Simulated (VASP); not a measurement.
# Mo (P-1) in VASP: a series of runs

The runs below take Mo through single point, with PBEsol.

Everything below comes from runs of VASP 6.6.1. Logs are shortened: lines on timing, memory, paths and dates and some standing lists are left out, and cuts for length are marked.

**1. The cell of the first run**

The typed cell holds 1 atom: a = 2.822 Å, b = 2.805 Å, c = 2.801 Å, α = 109.36°, β = 109.23°, γ = 109.56°.

**2. Single point, PBEsol (the cell strained at random)**

Input file INCAR:

```
SYSTEM = Mo
PREC = Accurate
ENCUT = 520
EDIFF = 1E-6
ISMEAR = 0
SIGMA = 0.1
LREAL = .False.
LASPH = .True.
NELM = 80
ALGO = Fast
ISIF = 2
LWAVE = .False.
LCHARG = .True.
GGA = PS
LELF = .True.
LVHAR = .True.
NBANDS = 13
```

Input file KPOINTS:

```
regular mesh
0
Gamma
  16 16 16
  0 0 0
```

Input file POSCAR:

```
Mo
1.0
   -1.6208321200      1.6366363800      1.6294883300
    1.6225288000     -1.6209263800      1.6154750100
    1.6191354400      1.6192297000     -1.6137783300
Mo
1
Direct
    0.0000000000      0.0000000000      0.0000000000
```

Potentials or basis: VASP PAW PBE potentials, release 64 (Mo_sv).

Run with:

```sh
$ cat potpaw_PBE.64/Mo_sv/POTCAR > POTCAR
$ mpirun -np 1 vasp_std > vasp.out
```

OUTCAR:

```text
SYSTEM = Mo
   PREC = Accurate
   ENCUT = 520
   EDIFF = 1E-6
   ISMEAR = 0
   LREAL = .False.
   LASPH = .True.
   NELM = 80
   ISIF = 2
   GGA = PS

 ion  position               nearest neighbor table
   1  0.000  0.000  0.000-

  LATTYP: Found a triclinic cell.
 ALAT       =     4.5891598050
 B/A-ratio  =     0.6112904424
 C/A-ratio  =     1.0006389947
 COS(alpha) =     0.0007989067
 COS(beta)  =     0.5034913828
 COS(gamma) =     0.8144025861

  Lattice vectors:

 A1 = (   3.2433609200,   0.0140133200,   3.2466600200)
 A2 = (   1.6225288000,  -1.6209263800,   1.6154750100)
 A3 = (   3.2399675600,   3.2541694000,   0.0174066800)

Analysis of symmetry for initial positions (statically):
=====================================================================
 Subroutine PRICEL returns:
 Original cell was already a primitive cell.

 Routine SETGRP: Setting up the symmetry group for a
 triclinic supercell.

 Subroutine GETGRP returns: Found  2 space group operations
 (whereof  2 operations were pure point group operations)
 out of a pool of  2 trial point group operations.

The static configuration has the point symmetry S_2 .

Analysis of symmetry for dynamics (positions and initial velocities):
=====================================================================
 Subroutine PRICEL returns:
 Original cell was already a primitive cell.

 Routine SETGRP: Setting up the symmetry group for a
 triclinic supercell.

 Subroutine GETGRP returns: Found  2 space group operations
 (whereof  2 operations were pure point group operations)
 out of a pool of  2 trial point group operations.

The dynamic configuration has the point symmetry S_2 .

 Subroutine INISYM returns: Found  2 space group operations
 (whereof  2 operations are pure point group operations),
 and found     1 'primitive' translations

----------------------------------------------------------------------------------------

                                     Primitive cell

  volume of cell :      17.1240

  direct lattice vectors                    reciprocal lattice vectors
    -1.620832120  1.636636380  1.629488330    -0.000000540  0.305658118  0.306690094
     1.622528800 -1.620926380  1.615475010     0.308321613 -0.001325544  0.308015098
     1.619135440  1.619229700 -1.613778330     0.308645228  0.307306737 -0.001649159

  length of vectors
     2.821508040  2.805309527  2.801389815     0.432996188  0.435817938  0.435547962

  position of ions in fractional coordinates (direct lattice)
[... 86 lines left out ...]
   TEBEG  =    0.0;   TEEND  =   0.0 temperature during run
   PSTRESS=    0.0 pullay stress
   NELECT =      14.0000    total number of electrons
   NUPDOWN=      -1.0000    fix difference up-down
   EMIN   =  10.00;   EMAX   =-10.00  energy-range for DOS
   EFERMI =   0.00;   METHOD = LEGACY
   ISMEAR =     0;   SIGMA  =   0.10  broadening in eV -4-tet -1-fermi 0-gaus
   EFERMI_NEDOS =   21; number of points for ismear=-14 and -15
   IALGO  =     68    algorithm
   IMIX   =      4    mixing-type and parameters
     AMIX     =   0.40;   BMIX     =  1.00
     AMIX_MAG =   1.60;   BMIX_MAG =  1.00
  volume/ion in A,a.u.               =      17.12       115.56
  Fermi-wavevector in a.u.,A,eV,Ry     =   1.530792  2.892777 31.882861  2.343324
  Thomas-Fermi vector in A             =   2.638226
   LORBIT       =      0    0 simple, 1 ext, 2 COOP (PROOUT), +10 PAW based schemes
   GGA     = PS    functional components
   LHFCALC =     F    Hartree Fock is set to
   AEXX    =    0.0000 exact exchange contribution
   IVDW    =     0    specifies the selected vdW correction
   LEPSILON=     F    determine dielectric tensor
   LRPA    =     F    only Hartree local field effects (RPA)
 non-spin polarized calculation
 RMM-DIIS sequential band-by-band and
 Gauss-broadening in eV      SIGMA  =   0.10
  energy-cutoff  :      520.00
  volume of cell :       17.12
 maximum number of plane-waves:       474
 NGX is ok and might be reduce to    24

 number of electron      13.9999999 magnetization

 Free energy of the ion-electron system (eV)
  ---------------------------------------------------
  ext. energy  EPLUGINS =         0.00000000
  ---------------------------------------------------
  free energy    TOTEN  =       -11.63597990 eV

  energy without entropy =      -11.63279535  energy(sigma->0) =      -11.63438763

 E-fermi :  11.0148     XC(G=0): -13.0204

 val. band max:       11.0127006479   @ k =   0.4375   0.1250   0.4375
 cond. band min:      11.0158311295   @ k =  -0.1875   0.1875   0.1875
 fundamental gap:      0.0031304816
 Fermi energy:        11.0147683323

 k-point     1 :       0.0000    0.0000    0.0000
  band No.  band energies     occupation
      1     -50.1476      2.00000
      2     -23.6287      2.00000
      3     -23.6162      2.00000
      4     -23.6044      2.00000
      5       4.0912      2.00000
      6       9.7864      2.00000
      7       9.8331      2.00000
      8       9.9312      2.00000
      9      12.5118      0.00000
     10      12.5614      0.00000
     11      25.6032      0.00000
     12      25.7403      0.00000
     13      25.7763      0.00000
[... 354 lines left out ...]
  band No.  band energies     occupation
      1     -50.1280      2.00000
      2     -23.7476      2.00000
      3     -23.6457      2.00000
      4     -23.6161      2.00000
      5       4.5461      2.00000
      6       9.6061      2.00000
      7       9.7168      2.00000
      8      10.3534      2.00000
      9      12.2095      0.00000
     10      12.5937      0.00000
     11      26.0403      0.00000
     12      26.3621      0.00000
     13      26.4302      0.00000

 [... further k-points ...]

------------------------ aborting loop because EDIFF is reached ----------------------------------------

  FORCE on cell =-STRESS in cart. coord.  units (eV):
  Direction    XX          YY          ZZ          XY          YZ          ZX
  --------------------------------------------------------------------------------------
  -------------------------------------------------------------------------------------
  Total       -2.5402400     -2.6564305     -2.5675112      0.0081839     -0.0731721     -0.0081803
  in kB     -237.6738220   -248.5450203   -240.2254119      0.7657158     -6.8462365     -0.7653751
  external PRESSURE =    -242.1480848 kB  Pullay stress =       0.0000000 kB

 VOLUME and BASIS-vectors are now :
 -----------------------------------------------------------------------------
  energy-cutoff  :      520.00
  volume of cell :       17.12
      direct lattice vectors                 reciprocal lattice vectors
    -1.620832120  1.636636380  1.629488330    -0.000000540  0.305658118  0.306690094
     1.622528800 -1.620926380  1.615475010     0.308321613 -0.001325544  0.308015098
     1.619135440  1.619229700 -1.613778330     0.308645228  0.307306737 -0.001649159

 POSITION                                       TOTAL-FORCE (eV/Angst)
 -----------------------------------------------------------------------------------
      0.00000      0.00000      0.00000        -0.000000      0.000000     -0.000000
 -----------------------------------------------------------------------------------
    total drift:                                0.000000      0.000000      0.000000

  FREE ENERGIE OF THE ION-ELECTRON SYSTEM (eV)
  ---------------------------------------------------
  free  energy   TOTEN  =       -11.6359799017 eV

  energy  without entropy=      -11.6327953545  energy(sigma->0) =      -11.63438763
```

OSZICAR:

```text
N       E                     dE             d eps       ncg     rms          rms(c)
DAV:   1     0.907602689965E+02    0.90760E+02   -0.79890E+03 53793   0.109E+03
DAV:   2    -0.113229251713E+02   -0.10208E+03   -0.98305E+02 61622   0.307E+02
DAV:   3    -0.125009202457E+02   -0.11780E+01   -0.11746E+01 59442   0.328E+01
DAV:   4    -0.125036686957E+02   -0.27485E-02   -0.27484E-02 59777   0.193E+00
DAV:   5    -0.125036875251E+02   -0.18829E-04   -0.18831E-04 60332   0.142E-01    0.130E+01
RMM:   6    -0.117323377752E+02    0.77135E+00   -0.94951E-01 53475   0.875E+00    0.315E+00
RMM:   7    -0.116409696995E+02    0.91368E-01   -0.23080E-01 54644   0.416E+00    0.140E+00
RMM:   8    -0.116367058655E+02    0.42638E-02   -0.14891E-02 58217   0.132E+00    0.211E-01
RMM:   9    -0.116360032871E+02    0.70258E-03   -0.14864E-03 59434   0.377E-01    0.386E-02
RMM:  10    -0.116359824546E+02    0.20832E-04   -0.33631E-04 60126   0.182E-01    0.528E-02
RMM:  11    -0.116359800816E+02    0.23730E-05   -0.36059E-05 59455   0.710E-02    0.568E-03
RMM:  12    -0.116359799017E+02    0.17990E-06   -0.46858E-06 54704   0.276E-02
   1 F= -.11635980E+02 E0= -.11634388E+02  d E =-.318455E-02
```

Run time: 4.9 min. Hardware: 1 thread of Oxide Virtual Turin-like, shared host; peak memory 0.47 GiB.

Results:

* Free energy: -11.6360 eV
* Pressure: -24.2 GPa
* Band gap on the k mesh: zero (bands 7 and 8 overlap by 4.56 eV)

Caveat: the cell differs from its parent crystal (the cell strained at random); the cell stands under tension; the PAW data sets were made with another functional, which shifts forces and pressure a little.

[end of part 1 of 2]
